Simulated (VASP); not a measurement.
# HgTe in VASP: notebook, part 2 of 2

VASP 6.6.1. The steps go on from the part before.

### Step 3. Single point, PBEsol (strained)

Input file INCAR:

```
SYSTEM = HgTe
PREC     = Accurate       ! precision mode
ENCUT    = 520            ! plane-wave cutoff, eV
EDIFF    = 1E-7           ! SCF threshold, eV
ISMEAR   = 0              ! smearing method
SIGMA    = 0.1            ! smearing width, eV
LREAL    = .FALSE.        ! projectors in reciprocal space
LASPH    = .TRUE.         ! aspherical terms in the spheres
NELM     = 100            ! most SCF steps
ALGO     = Normal         ! electronic algorithm
ISIF     = 2              ! what is computed and relaxed
LWAVE    = .FALSE.        ! write WAVECAR
LCHARG   = .FALSE.        ! write CHGCAR
GGA      = PS             ! functional
NBANDS   = 16             ! bands
```

Input file KPOINTS:

```
Automatic mesh
0
G
  16 16 16
  0 0 0
```

Input file POSCAR:

```
HgTe
1.0
   -2.9880715593      2.9880715593      1.5533438951
    2.9880715593     -2.9880715593      1.5533438951
    2.9880715593      2.9880715593     -1.5533438951
Hg Te
1 1
Direct
    0.2500000000      0.7500000000      0.5000000000
    0.0000000000      0.0000000000      0.0000000000
```

Potentials or basis: VASP PAW PBE potentials, release 64 (Hg, Te).

On the command line:

```sh
$ cat potpaw_PBE.64/Hg/POTCAR potpaw_PBE.64/Te/POTCAR > POTCAR
$ mpirun -np 1 vasp_std > vasp.out
```

OUTCAR:

```text
SYSTEM = HgTe
   PREC = Accurate
   ENCUT = 520
   EDIFF = 1E-7
   ISMEAR = 0
   LREAL = .FALSE.
   LASPH = .TRUE.
   NELM = 100
   ISIF = 2
   GGA = PS

 ion  position               nearest neighbor table
   1  0.250  0.750  0.500-   2 3.09   2 3.09   2 3.09   2 3.09
   2  0.000  0.000  0.000-   1 3.09   1 3.09   1 3.09   1 3.09

  LATTYP: Found a body centered tetragonal cell.
 ALAT       =     5.9761431186
 C/A-ratio  =     0.5198482915

  Lattice vectors:

 A1 = (  -2.9880715593,   2.9880715593,   1.5533438951)
 A2 = (   2.9880715593,  -2.9880715593,   1.5533438951)
 A3 = (   2.9880715593,   2.9880715593,  -1.5533438951)

Analysis of symmetry for initial positions (statically):
=====================================================================
 Subroutine PRICEL returns:
 Original cell was already a primitive cell.

 Routine SETGRP: Setting up the symmetry group for a
 body centered tetragonal supercell.

 Subroutine GETGRP returns: Found  8 space group operations
 (whereof  8 operations were pure point group operations)
 out of a pool of 16 trial point group operations.

The static configuration has the point symmetry D_2d.

Analysis of symmetry for dynamics (positions and initial velocities):
=====================================================================
 Subroutine PRICEL returns:
 Original cell was already a primitive cell.

 Routine SETGRP: Setting up the symmetry group for a
 body centered tetragonal supercell.

 Subroutine GETGRP returns: Found  8 space group operations
 (whereof  8 operations were pure point group operations)
 out of a pool of 16 trial point group operations.

The dynamic configuration has the point symmetry D_2d.

 Subroutine INISYM returns: Found  8 space group operations
 (whereof  8 operations are pure point group operations),
 and found     1 'primitive' translations

----------------------------------------------------------------------------------------

                                     Primitive cell

  volume of cell :      55.4766

  direct lattice vectors                    reciprocal lattice vectors
    -2.988071559  2.988071559  1.553343895     0.000000000  0.167332003  0.321886223
     2.988071559 -2.988071559  1.553343895     0.167332003  0.000000000  0.321886223
     2.988071559  2.988071559 -1.553343895     0.167332003  0.167332003  0.000000000

  length of vectors
     4.502223955  4.502223955  4.502223955     0.362781946  0.362781946  0.236643188

  position of ions in fractional coordinates (direct lattice)
     0.250000000  0.750000000  0.500000000
     0.000000000  0.000000000  0.000000000

  ion indices of the primitive-cell ions
   primitive index   ion index
                 1           1
                 2           2

----------------------------------------------------------------------------------------

 KPOINTS: Automatic mesh

Automatic generation of k-mesh.
 Grid dimensions read from file:
 generate k-points for:   16   16   16

 Generating k-lattice:

  Cartesian coordinates                     Fractional coordinates (reciprocal lattice)
     0.000000000  0.010458250  0.020117889     0.062500000  0.000000000 -0.000000000
     0.010458250  0.000000000  0.020117889     0.000000000  0.062500000 -0.000000000
     0.010458250  0.010458250  0.000000000     0.000000000  0.000000000  0.062500000

  Length of vectors
     0.022673872  0.022673872  0.014790199

  Shift w.r.t. Gamma in fractional coordinates (k-lattice)
     0.000000000  0.000000000  0.000000000

 Subroutine IBZKPT returns following result:
 ===========================================

 Found    349 irreducible k-points:

 Following reciprocal coordinates:
            Coordinates               Weight
  0.000000  0.000000  0.000000      1.000000
  0.062500 -0.000000  0.000000      8.000000
  0.125000 -0.000000  0.000000      8.000000
  0.187500  0.000000 -0.000000      8.000000
  0.250000 -0.000000  0.000000      8.000000
  0.312500  0.000000  0.000000      8.000000
[... 16 lines left out ...]
 -0.125000  0.062500 -0.000000     16.000000
 -0.062500  0.062500  0.000000      4.000000
 [... further k-points ...]
   k-points           NKPTS =    349   k-points in BZ     NKDIM =    349   number of bands    NBANDS=     16
   number of dos      NEDOS =    301   number of ions     NIONS =      2
   total plane-waves  NPLWV =  46656
   dimension x,y,z NGX =    36 NGY =   36 NGZ =   36
   dimension x,y,z NGXF=    72 NGYF=   72 NGZF=   72
   ions per type =               1   1
   NGX,Y,Z   is equivalent  to a cutoff of  13.29, 13.29, 13.29 a.u.
   NGXF,Y,Z  is equivalent  to a cutoff of  26.59, 26.59, 26.59 a.u.
 SYSTEM =  HgTe
   PREC   = accura    normal or accurate (medium, high low for compatibility)
   ISTART =      0    job   : 0-new  1-cont  2-samecut
   ICHARG =      2    charge: 1-file 2-atom 10-const
   ISPIN  =      1    spin polarized calculation?
   LNONCOLLINEAR =      F non collinear calculations
   LSORBIT =      F    spin-orbit coupling
   LASPH  =      T    aspherical Exc in radial PAW
   ENCUT  =  520.0 eV  38.22 Ry    6.18 a.u.   8.37  8.37  8.37*2*pi/ulx,y,z
   NELM   =    100;   NELMIN=  2; NELMDL= -5     # of ELM steps
   EDIFF  = 0.1E-06   stopping-criterion for ELM
   LREAL  =      F    real-space projection
   EDIFFG = 0.1E-05   stopping-criterion for IOM
   NSW    =      0    number of steps for IOM
   IBRION =     -1    ionic relax: 0-MD 1-quasi-New 2-CG
   NFREE  =      0    steps in history (QN), initial steepest desc. (CG)
   ISIF   =      2    stress and relaxation
   ISYM   =      2    0-nonsym 1-usesym 2-fastsym
   POTIM  = 0.5000    time-step for ionic-motion
   TEBEG  =    0.0;   TEEND  =   0.0 temperature during run
   PSTRESS=    0.0 pullay stress
   NELECT =      18.0000    total number of electrons
   NUPDOWN=      -1.0000    fix difference up-down
   EMIN   =  10.00;   EMAX   =-10.00  energy-range for DOS
   EFERMI =   0.00;   METHOD = LEGACY
   ISMEAR =     0;   SIGMA  =   0.10  broadening in eV -4-tet -1-fermi 0-gaus
   EFERMI_NEDOS =   21; number of points for ismear=-14 and -15
   IALGO  =     38    algorithm
   IMIX   =      4    mixing-type and parameters
     AMIX     =   0.40;   BMIX     =  1.00
     AMIX_MAG =   1.60;   BMIX_MAG =  1.00
  volume/ion in A,a.u.               =      27.74       187.19
  Fermi-wavevector in a.u.,A,eV,Ry     =   1.124939  2.125827 17.218019  1.265489
  Thomas-Fermi vector in A             =   2.261614
   LORBIT       =      0    0 simple, 1 ext, 2 COOP (PROOUT), +10 PAW based schemes
   GGA     = PS    functional components
   LHFCALC =     F    Hartree Fock is set to
   AEXX    =    0.0000 exact exchange contribution
   IVDW    =     0    specifies the selected vdW correction
   LEPSILON=     F    determine dielectric tensor
   LRPA    =     F    only Hartree local field effects (RPA)
 non-spin polarized calculation
 Gauss-broadening in eV      SIGMA  =   0.10
  energy-cutoff  :      520.00
  volume of cell :       55.48
 maximum number of plane-waves:      1525
 NGX is ok and might be reduce to    36
   NGX = 17   NGY = 17   NGZ = 17

 number of electron      17.9999998 magnetization

 Free energy of the ion-electron system (eV)
  ---------------------------------------------------
  ext. energy  EPLUGINS =         0.00000000
  ---------------------------------------------------
  free energy    TOTEN  =        -4.11047463 eV

  energy without entropy =       -4.10538191  energy(sigma->0) =       -4.10792827

 E-fermi :   4.7811     XC(G=0): -10.1952

 val. band max:        4.7743958684   @ k =   0.1875   0.1250  -0.0000
 cond. band min:       4.7813721902   @ k =  -0.3750   0.1875   0.0000
 fundamental gap:      0.0069763219
 Fermi energy:         4.7810713330

 k-point     1 :       0.0000    0.0000    0.0000
  band No.  band energies     occupation
      1      -7.9972      2.00000
      2      -2.7973      2.00000
      3      -2.1165      2.00000
      4      -2.0213      2.00000
      5      -1.5655      2.00000
      6      -1.5655      2.00000
[... 8 lines left out ...]
     15      15.0472      0.00000
     16      16.2127      0.00000
[... 419 lines left out ...]
 k-point    24 :      -0.0625    0.0625    0.0000
  band No.  band energies     occupation
      1      -7.9784      2.00000
      2      -2.7984      2.00000
      3      -2.1151      2.00000
      4      -2.0381      2.00000
      5      -1.5660      2.00000
      6      -1.5621      2.00000
[... 8 lines left out ...]
     15      15.3392      0.00000
     16      16.4621      0.00000

 [... further k-points ...]
[... 5 lines left out ...]
  --------------------------------------------------------------------------------------
  -------------------------------------------------------------------------------------
  Total       -0.9164700     -0.9164700     -0.0172275      0.0000000     -0.0000000      0.0000000
  in kB      -26.4678848    -26.4678848     -0.4975333      0.0000000     -0.0000000      0.0000000
  external PRESSURE =     -17.8111010 kB  Pullay stress =       0.0000000 kB

 VOLUME and BASIS-vectors are now :
 -----------------------------------------------------------------------------
  energy-cutoff  :      520.00
  volume of cell :       55.48
      direct lattice vectors                 reciprocal lattice vectors
    -2.988071559  2.988071559  1.553343895     0.000000000  0.167332003  0.321886223
     2.988071559 -2.988071559  1.553343895     0.167332003  0.000000000  0.321886223
     2.988071559  2.988071559 -1.553343895     0.167332003  0.167332003  0.000000000

 POSITION                                       TOTAL-FORCE (eV/Angst)
 -----------------------------------------------------------------------------------
      2.98807      0.00000      0.77667        -0.000000      0.000000      0.000000
      0.00000      0.00000      0.00000         0.000000     -0.000000     -0.000000
 -----------------------------------------------------------------------------------
    total drift:                                0.000000     -0.000000      0.000000

  FREE ENERGIE OF THE ION-ELECTRON SYSTEM (eV)
  ---------------------------------------------------
  free  energy   TOTEN  =        -4.1104746317 eV

  energy  without entropy=       -4.1053819122  energy(sigma->0) =       -4.10792827
```

Wall time 3.9 min (1 thread of Intel Xeon Platinum 8259CL at 2.50GHz (Skylake/Cascade Lake), shared host); peak memory 0.45 GiB.

What came out:

| Item | Value |
| --- | --- |
| Free energy | -4.1105 eV |
| Pressure | -1.8 GPa |
| Band gap on the k mesh | zero (band 9 reaches 6.46 eV, above the bottom of band 10 at 2.50 eV) |

Caveat: the cell differs from its parent crystal (strained); the PAW data sets were made with another functional, which shifts forces and pressure a little; spin-orbit coupling is left out, which moves the levels of the heavy elements.
